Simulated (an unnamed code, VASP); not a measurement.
**Two plane-wave programs on BeS**

INCAR

```
PREC = Accurate
ENCUT = 600
EDIFF = 1E-6
ISMEAR = 0
SIGMA = 0.01
LREAL = F
LASPH = T
NELM = 120
ALGO = Normal
ISIF = 2
LWAVE = F
LCHARG = F
NBANDS = 11
GGA_COMPAT = F
```

File KPOINTS:

```
regular mesh
0
Gamma
  8 8 8
```

Contents of POSCAR:

```
BeS
1.0
    0.0000000000      2.3980497692      2.3980497692
    2.3980497692      0.0000000000      2.3980497692
    2.3980497692      2.3980497692      0.0000000000
Be S
1 1
Direct
    0.0000000000      0.0000000000      0.0000000000
    0.2500000000      0.2500000000      0.2500000000
```

Input for the unnamed code:

```yaml
crystal:
  lattice:
    - [0.0, 2.3980497692, 2.3980497692]
    - [2.3980497692, 0.0, 2.3980497692]
    - [2.3980497692, 2.3980497692, 0.0]
  atoms:
    - { symbol: Be, position: [0.0, 0.0, 0.0] }
    - { symbol: S, position: [0.25, 0.25, 0.25] }
basis:
  ecutwfc: 420
kpoints:
  mp_grid: { grid: [8, 8, 8] }
  band_path:
    path:
      - [0.0, 0.0, 0.0]
      - [0.0, 0.0, 0.0]
      - [0.5, 0.5, 0.0]
      - [0.5, 0.5, 0.5]
      - [0.0045799377, 0.0045799377, 0.0]
      - [-0.0045799377, -0.0045799377, 0.0]
      - [0.0052884565, 0.0052884565, 0.0052884565]
      - [-0.0052884565, -0.0052884565, -0.0052884565]
      - [0.0045799377, 0.0045799377, 0.0]
      - [-0.0045799377, -0.0045799377, 0.0]
      - [0.5045799377, 0.5045799377, 0.0]
      - [0.4954200623, 0.4954200623, 0.0]
      - [0.5, 0.5045799377, 0.0045799377]
      - [0.5, 0.4954200623, -0.0045799377]
      - [0.5052884565, 0.5052884565, 0.5052884565]
      - [0.4947115435, 0.4947115435, 0.4947115435]
      - [0.496761495, 0.503238505, 0.5]
      - [0.503238505, 0.496761495, 0.5]
    npoints: 1
hamiltonian:
  xc: lda
  pseudopotentials: { kind: paw, paw: { folder: soft_1 } }
scf:
  occupations: { method: fixed }
  n_extra_bands: 5
output:
  forces: true
  stress: true
  eigenvalues: true
```

Alike in both runs: task single point; functional LDA; k mesh 8 × 8 × 8; no spin polarisation.

```csv
,VASP,unnamed code
version,VASP 6.6.1,unnamed code
potentials or method,"VASP PAW LDA potentials, release 64 (Be, S), cutoff 600 eV","scalar-relativistic, plane waves, PAW"
occupations,"gaussian, width 0.01 eV",fixed
valence electrons in the cell,8,8
```

|  | VASP | unnamed code | unnamed code less VASP |
| --- | --- | --- | --- |
| gap on the k mesh at the Fermi level (eV) | 2.83 | 2.83 | -0.006 |
| least direct gap on the mesh (eV) | 5.53 | 5.50 | -0.025 |
| pressure (GPa) | 0.1 | 0.0 | -0.09 |

LDA's correlation is that of Perdew and Zunger in VASP and of Perdew and Wang (1992) in the unnamed code.

Cost of the runs:

|  | unnamed code | VASP |
| --- | --- | --- |
| wall time | 0.34 s | not given |
| run on | 4 threads | 1 core |
| processor | Intel Xeon 6975P-C (Granite Rapids) | Intel Xeon Platinum 8488C (Sapphire Rapids) |
| launch command | `dft run input.yaml --threads 4 --pin off --max-ram 10240MiB --backend cpu --events-out ev --progress --plain --runs-dir out` | `mpirun -np 1 vasp_std > vasp.out` |

Each time is that of a single run on a shared host, so it is rough. A time includes anything else that the run computed. The unnamed code was a development build.
